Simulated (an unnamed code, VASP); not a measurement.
## AlInGaBAs4 in VASP and in the unnamed code

```
CELL_PARAMETERS angstrom
-5.51768 5.63899 0.00198
-5.52073 -0.00240 5.52061
-0.00016 5.64084 5.51941
ATOMIC_POSITIONS crystal
B 0.49613 0.00394 0.99741
B 0.99667 0.00395 0.49701
Al 0.00055 0.49805 0.00211
Al 0.50018 0.00127 0.50178
Ga 0.49896 0.50328 0.99650
Ga 0.99771 0.50253 0.49877
As 0.88101 0.88455 0.39974
As 0.35083 0.90908 0.35227
As 0.89737 0.33674 0.38272
As 0.85042 0.88879 0.85189
As 0.36905 0.37197 0.36787
As 0.39749 0.88523 0.88240
As 0.87032 0.38949 0.87007
As 0.38136 0.33675 0.89854
In 0.99830 0.99561 0.00095
In 0.49806 0.50509 0.49949
```

Alike in both runs: functional PBEsol; k mesh 3 × 3 × 3; occupations gaussian, width 0.1 eV; no spin polarisation.

The unnamed code relaxed the structure, and its values are those at the end. VASP's run is a single point on that final structure, the one shown.

|  | VASP | unnamed code |
| --- | --- | --- |
| version | VASP 6.6.1 | unnamed code |
| potentials or method | VASP PAW PBE potentials, release 64 (B, Al, Ga_d, As, In_d) | scalar-relativistic, plane waves, PAW |
| plane-wave cutoff (eV) | 520 | 420 |
| valence electrons in the cell | 104 | 184 |

```tsv
	VASP	unnamed code	unnamed code less VASP
gap on the k mesh at the Fermi level (eV)	0.14	0.13	-0.001
least direct gap on the mesh (eV)	0.14	0.13	-0.001
pressure (GPa)	0.2	0.0	-0.22
rms of the force components (eV/Å)	0.017	0.011	-0.0057
```

VASP's potentials were made for PBE, not for PBEsol. With one functional, cell and mesh, what is left measures potentials, basis and numerics. VASP's potentials hold 104 valence electrons a cell and the unnamed code's 184, so a difference there can come from the potentials and not from the codes.

Time and hardware:

- unnamed code: 35 s of wall time on 4 threads of an Intel Xeon 6975P-C (Granite Rapids), started by `dft run input.yaml --threads 4 --pin off --max-ram 9216MiB --backend cpu --events-out ev --progress --plain --runs-dir out`.

Each time is that of a single run on a host shared with other jobs, which can slow it. The unnamed code's time covers its whole relaxation, of 4 steps. The unnamed code was a development build.
